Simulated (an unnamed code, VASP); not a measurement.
## One calculation of WS2, two programs

INCAR

```
SYSTEM = WS2
ALGO = Normal
DIPOL = 0.5 0.5 0.394
EDIFF = 1E-6
ENCUT = 400
GGA = PE
GGA_COMPAT = .FALSE.
IDIPOL = 3
ISIF = 2
ISMEAR = 0
IVDW = 12
LASPH = .TRUE.
LCHARG = .FALSE.
LDIPOL = .TRUE.
LREAL = .FALSE.
LWAVE = .FALSE.
NBANDS = 35
NELM = 120
NELMDL = -8
PREC = Accurate
SIGMA = 0.05
```

The input KPOINTS:

```
k-points
0
G
  9 9 1
  0 0 0
```

File POSCAR:

```
WS2
1.0
    3.1595945778      0.0000000000      0.0000000000
   -1.5797972889      2.7362891701      0.0000000000
    0.0000000000      0.0000000000     23.8037625957
W S
2 4
Direct
    0.0000000000      0.0000000000      0.2552512707
    0.0000000000      0.0000000000      0.5330174965
    0.3333333333      0.6666666667      0.3214567977
    0.3333333333      0.6666666667      0.1890457436
    0.3333333333      0.6666666667      0.5992230236
    0.3333333333      0.6666666667      0.4668119695
```

Input for the unnamed code:

```yaml
crystal:
  lattice:
    - [3.1595945778, 0.0, 0.0]
    - [-1.5797972889, 2.7362891701, 0.0]
    - [0.0, 0.0, 23.8037625957]
  atoms:
    - { symbol: W, position: [0.0, 0.0, 0.2552512707] }
    - { symbol: S, position: [0.3333333333, 0.6666666667, 0.3214567977] }
    - { symbol: S, position: [0.3333333333, 0.6666666667, 0.1890457436] }
    - { symbol: W, position: [0.0, 0.0, 0.5330174965] }
    - { symbol: S, position: [0.3333333333, 0.6666666667, 0.5992230236] }
    - { symbol: S, position: [0.3333333333, 0.6666666667, 0.4668119695] }
basis:
  ecutwfc: 420
kpoints:
  mp_grid: { grid: [9, 9, 1] }
hamiltonian:
  xc: pbe
  pseudopotentials: { kind: paw, paw: { folder: soft_1 } }
  dispersion: d3bj
scf:
  occupations: { method: gaussian, width: 0.05 }
output:
  forces: true
  eigenvalues: true
efield:
  axis: 3
  dipole_correction: true
  ramp_width: 0.04
```

Alike in both runs: task single point; functional PBE; dispersion D3(BJ); k mesh 9 × 9 × 1; occupations gaussian, width 0.05 eV; no spin polarisation.

|  | VASP | unnamed code |
| --- | --- | --- |
| version | VASP 6.6.1 | unnamed code |
| potentials or method | VASP PAW PBE potentials, release 64 (W_sv, S), cutoff 400 eV | scalar-relativistic, plane waves, PAW |
| valence electrons in the cell | 52 | 52 |

The unnamed code gave:

- gap on the k mesh at the Fermi level (eV): 1.70
- least direct gap on the mesh (eV): 1.90
- rms of the force components (eV/Å): 0.022

Problem. Estimate VASP's values.

Solution. gap on the k mesh at the Fermi level (eV): 1.71; least direct gap on the mesh (eV): 1.90; rms of the force components (eV/Å): 0.021.

Spin-orbit coupling is off throughout.

How long it took:

|  | unnamed code | VASP |
| --- | --- | --- |
| wall time | 19 s | not given |
| run on | 1 thread | 1 core |
| processor | Arm Neoverse N1 | Intel Xeon Platinum 8559C (Emerald Rapids) |
| launch command | `dft run input.yaml --threads 1 --pin off --max-ram 3072MiB --backend cpu --events-out ev --progress --plain --runs-dir out` | `mpirun -np 1 vasp_std > vasp.out` |

Each time is that of a single run on a host shared with other jobs, which can slow it. A run may also have computed things that aren't shown. The unnamed code was a development build.
